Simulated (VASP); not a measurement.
Set up this calculation in VASP 6.6.1, as the native input.

```yaml
Task: single point
Functional: PBEsol
Potentials_or_basis: VASP PAW PBE potentials, release 64 (V_sv, O)
Cutoff: 600 eV
k_mesh: 6 × 6 × 9
Occupations: fermi-dirac, width 0.1 eV
Spin: collinear spin, ferromagnetic start
Starting_moments: "[1.5, 1.5, 0.0, 0.0, 0.0, 0.0] μB"
Dipole_correction: no
Further_INCAR_settings: ALGO = Normal; EDIFF = 1e-06; NBANDS = 38
```

The structure of VO2 lies in POSCAR:

```
VO2
1.0
    4.4532055034      0.0000000000      0.0000000000
    0.0000000000      4.4532055034      0.0000000000
    0.0000000000      0.0000000000      2.8203634855
V O
2 4
Direct
    0.0000000000      0.0000000000      0.0000000000
    0.5000000000      0.5000000000      0.5000000000
    0.3050000000      0.3050000000      0.0000000000
    0.1950000000      0.8050000000      0.5000000000
    0.6950000000      0.6950000000      0.0000000000
    0.8050000000      0.1950000000      0.5000000000
```

These files were run (other wordings do the same):

INCAR

```
PREC = Accurate
ENCUT = 600
EDIFF = 1E-6
ISMEAR = -1
SIGMA = 0.1
LREAL = False
LASPH = True
NELM = 200
ALGO = Normal
ISIF = 2
LWAVE = False
LCHARG = False
ISPIN = 2
MAGMOM = 1.5 1.5 0 0 0 0
LORBIT = 11
LMAXMIX = 4
GGA = PS
NBANDS = 38
GGA_COMPAT = False
```

KPOINTS

```
regular mesh
0
Gamma
  6 6 9
```

Potentials or basis: VASP PAW PBE potentials, release 64 (V_sv, O).

Command:

```bash
$ cat potpaw_PBE.64/V_sv/POTCAR potpaw_PBE.64/O/POTCAR > POTCAR
$ mpirun -np 1 vasp_std > vasp.out
```

It gave:

* Pressure: 11.2 GPa
* Largest force: 0.856 eV/Å
* Net moment: 1.92 μB per cell
* Site moments: V +0.98; O -0.04 μB
* Valence electrons inside the program's atomic spheres: V 11.71; O 5.06

Caveat: the cell stands under pressure; the PAW data sets were made with another functional, which shifts forces and pressure a little.

Wall time 4.1 min on 1 thread of Oxide Virtual Turin-like Processor, on a shared host, peak memory 0.28 GiB.
